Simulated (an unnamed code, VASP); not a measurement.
# FeCoC4N4: VASP beside the unnamed code

```xyz
10
Lattice="5.8180 0.0000 0.0000 0.0000 5.8180 0.0000 0.0000 0.0000 5.8180" Properties=species:S:1:pos:R:3 pbc="T T T"
Fe    2.9090    2.9090    2.9090
Co    0.0000    0.0000    0.0000
C     1.1080    1.1080    1.1080
C     1.1080    4.7100    4.7100
C     4.7100    1.1080    4.7100
C     4.7100    4.7100    1.1080
N     1.7861    1.7861    1.7861
N     1.7861    4.0319    4.0319
N     4.0319    1.7861    4.0319
N     4.0319    4.0319    1.7861
```

Alike in both runs: functional PBE; k mesh 4 × 4 × 4; occupations gaussian, width 0.1 eV; collinear spin.

The unnamed code relaxed the structure, and its values are those at the end. VASP's run is a single point on that final structure, the one shown.

```csv
,VASP,unnamed code
version,VASP 6.6.1,unnamed code
potentials or method,"VASP PAW PBE potentials, release 64 (Fe_sv, Co_sv, C, N)","scalar-relativistic, plane waves, PAW"
plane-wave cutoff (eV),700,420
valence electrons in the cell,69,69
```

```tsv
	VASP	unnamed code	unnamed code less VASP
gap on the k mesh at the Fermi level (eV)	none	none	-
pressure (GPa)	-0.1	-0.2	-0.10
rms of the force components (eV/Å)	0.181	0.006	-0.1751
net moment per atom (μB)	0.70	0.70	0.000
size of the moment on the site where the two differ most (μB)	3.43	3.27	-0.159
```

Site moments also hang on the region over which each program counts them. A gap of «none» marks a metal or a gap that the smearing closes. One of these differences is far larger than is usual between the two programs; its cause wasn't traced. With one functional, cell and mesh, what is left measures potentials, basis and numerics.

Noted on VASP's run: the standard files for N, O and F lose accuracy on very short bonds.

Run times:

- unnamed code: 210 s of wall time on 1 thread of an Intel Xeon at 2.5 GHz (Skylake/Cascade Lake), started by `dft run input.yaml --threads 1 --pin off --max-ram 2560MiB --backend cpu --events-out ev --progress --plain --runs-dir out`.

Each run was timed once on a shared host, so it is rough. The unnamed code's time covers its whole relaxation, of 5 steps. The unnamed code was a development build. These times show the scale of the cost.
